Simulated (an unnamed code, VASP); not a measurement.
**CsPbCl3 in VASP and in the unnamed code**

File INCAR:

```
SYSTEM = CsPbCl3
PREC     = Accurate       ! precision mode
ENCUT    = 520            ! plane-wave cutoff, eV
EDIFF    = 1E-6           ! SCF threshold, eV
ISMEAR   = 0              ! smearing method
SIGMA    = 0.05           ! smearing width, eV
LREAL    = .FALSE.        ! projectors in reciprocal space
LASPH    = .TRUE.         ! aspherical terms in the spheres
NELM     = 60             ! most SCF steps
ALGO     = Normal         ! electronic algorithm
ISIF     = 2              ! what is computed and relaxed
LWAVE    = .FALSE.        ! write WAVECAR
LCHARG   = .FALSE.        ! write CHGCAR
GGA      = PE             ! functional
NBANDS   = 30             ! bands
```

KPOINTS

```
regular mesh
0
G
  6 6 6
  0 0 0
```

The input POSCAR:

```
CsPbCl3
1.0
    5.7594006807     -0.8860616432     -0.8860616432
   -0.8860616432      5.7594006807     -0.8860616432
   -0.8860616432     -0.8860616432      5.7594006807
Cs Pb Cl
1 1 3
Direct
    0.0000000000      0.0000000000      0.0000000000
    0.5000000000      0.5000000000      0.5000000000
    0.0000000000      0.5000000000      0.5000000000
    0.5000000000      0.0000000000      0.5000000000
    0.5000000000      0.5000000000      0.0000000000
```

Input for the unnamed code:

```yaml
crystal:
  lattice:
    - [5.7594006807, -0.8860616432, -0.8860616432]
    - [-0.8860616432, 5.7594006807, -0.8860616432]
    - [-0.8860616432, -0.8860616432, 5.7594006807]
  atoms:
    - { symbol: Cs, position: [0.0, 0.0, 0.0] }
    - { symbol: Pb, position: [0.5, 0.5, 0.5] }
    - { symbol: Cl, position: [0.0, 0.5, 0.5] }
    - { symbol: Cl, position: [0.5, 0.0, 0.5] }
    - { symbol: Cl, position: [0.5, 0.5, 0.0] }
basis:
  ecutwfc: 420
kpoints:
  mp_grid: { grid: [6, 6, 6] }
hamiltonian:
  xc: pbe
scf:
  occupations: { method: gaussian, width: 0.05 }
output:
  forces: true
  stress: true
  eigenvalues: true
```

Alike in both runs: task single point; functional PBE; k mesh 6 × 6 × 6; occupations gaussian, width 0.05 eV; no spin polarisation.

|  | VASP | unnamed code |
| --- | --- | --- |
| version | VASP 6.6.1 | unnamed code |
| potentials or method | VASP PAW PBE potentials, release 64 (Cs_sv, Pb_d, Cl) | scalar-relativistic, plane waves, PAW |
| plane-wave cutoff (eV) | 520 | 420 |
| valence electrons in the cell | 44 | 44 |

```csv
,VASP,unnamed code,unnamed code less VASP
gap on the k mesh at the Fermi level (eV),1.09,1.10,+0.008
least direct gap on the mesh (eV),1.09,1.10,+0.008
pressure (GPa),0.7,0.7,+0.03
"traceless stress, the component that is largest in VASP (GPa)",2.84,2.83,-0.011
```

Neither program's run includes spin-orbit coupling.

Time and hardware:

- unnamed code: 9.5 s of wall time on 1 thread of an Arm Neoverse V1, started by `dft run input.yaml --threads 1 --pin off --max-ram 2560MiB --backend cpu --events-out ev --progress --plain --runs-dir out`.

Each run was timed once on a host shared with other jobs, which can slow it. A run may also have computed things that aren't shown. The unnamed code was a development build.
